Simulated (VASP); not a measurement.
## TaN: single point with PBE+U

TaN:

```xyz
2
Lattice="0.0000 2.1790 2.1790 2.1790 0.0000 2.1790 2.1790 2.1790 0.0000" Properties=species:S:1:pos:R:3 pbc="T T T"
Ta    2.1790    2.1790    2.1790
N     0.0000    0.0000    0.0000
```

```
Program                : VASP 6.6.1
Task                   : single point
Functional             : PBE
Potentials or basis    : VASP PAW PBE potentials, release 64 (Ta_pv, N)
Cutoff                 : 600 eV
k mesh                 : 7 × 7 × 7
Occupations            : gaussian, width 0.05 eV
Spin                   : collinear spin
Starting moments       : [2.0, 0.0] μB
Hubbard terms          : Ta d U = 4.0 eV
Dipole correction      : no
Further INCAR settings : ALGO = Normal; EDIFF = 1e-06; NBANDS = 19
```

- Pressure: 28.3 GPa
- Band gap on the k mesh: zero (filled and empty bands overlap)
- Net moment: 0.00 μB per cell
- Valence electrons inside the program's atomic spheres: Ta 8.88; N 3.81

Levels at points of the mesh, in eV from the Fermi level:
Spin up:
| k point | band 5 | band 6 | band 7 | band 8 | band 9 | band 10 | band 11 | band 12 |
| --- | --- | --- | --- | --- | --- | --- | --- | --- |
| (0.00, 0.00, 0.00) | -4.19 | -4.19 | -4.19 | -2.19 | -2.19 | -2.19 | 0.32 | 0.32 |
Spin down:
| k point | band 6 | band 7 | band 8 | band 9 | band 10 | band 11 |
| --- | --- | --- | --- | --- | --- | --- |
| (0.00, 0.00, 0.00) | -4.19 | -4.19 | -2.19 | -2.19 | -2.19 | 0.32 |

Eigenvalues of the final occupation matrices:
| site | spin | trace | eigenvalues |
| --- | --- | --- | --- |
| site 1 d | 1 | 1.19 | 0.20 0.20 0.26 0.26 0.26 |
| site 1 d | 2 | 1.19 | 0.20 0.20 0.26 0.26 0.26 |

Wall time 24 s on 1 thread of Intel Xeon 8481C, on a shared host, peak memory 0.18 GiB.

Caveat: the cell stands under pressure; spin-orbit coupling is left out, which moves the levels of the heavy elements.
